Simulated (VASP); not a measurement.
Wanted: the native input for a VASP 6.6.1 run.

```
Task                   : electric field gradients
Functional             : PBE
Potentials or basis    : VASP PAW PBE potentials, release 64 (Tb)
Cutoff                 : 520 eV
k mesh                 : 13 × 13 × 13
Occupations            : fermi-dirac, width 0.05 eV
Spin                   : collinear spin, ferromagnetic start
Starting moments       : [6.0] μB
Dipole correction      : no
Further INCAR settings : ALGO = Normal; EDIFF = 1e-08; NBANDS = 20
```

The structure of Tb lies in POSCAR:

```
Tb
1.0
   -2.0494217731      2.0494217731      2.0494217731
    2.0494217731     -2.0494217731      2.0494217731
    2.0494217731      2.0494217731     -2.0494217731
Tb
1
Direct
    0.0000000000      0.0000000000      0.0000000000
```

This isn't the form of Tb at room conditions, which is hcp.

The input as run:

INCAR

```
PREC = Accurate
ENCUT = 520
EDIFF = 1E-8
ISMEAR = -1
SIGMA = 0.05
LREAL = F
LASPH = T
NELM = 200
ALGO = Normal
ISIF = 2
LWAVE = F
LCHARG = F
ISPIN = 2
MAGMOM = 6
LORBIT = 11
LMAXMIX = 6
GGA = PE
LEFG = T
NBANDS = 20
GGA_COMPAT = F
```

KPOINTS

```
regular mesh
0
Gamma
  13 13 13
```

Potentials or basis: VASP PAW PBE potentials, release 64 (Tb).

Run with:

```bash
$ cat potpaw_PBE.64/Tb/POTCAR > POTCAR
$ mpirun -np 1 vasp_std > vasp.out
```

Results of the run:

```yaml
Pressure: -1.2 GPa
Net_moment: 5.85 μB per cell
Site_moments: Tb +5.65 μB
Largest_electric_field_gradient_by_atom: under 0.05 V/Å² on every atom
Valence_electrons_inside_the_program's_atomic_spheres: Tb 16.30
```

Caveat: the magnetic or orbital state may not be the lowest.

Run time: 6.5 min on 1 thread of Intel(R) Xeon(R) Platinum 8259CL CPU @ 2.50GHz (Skylake/Cascade Lake), with other jobs on the host, peak memory 0.26 GiB.
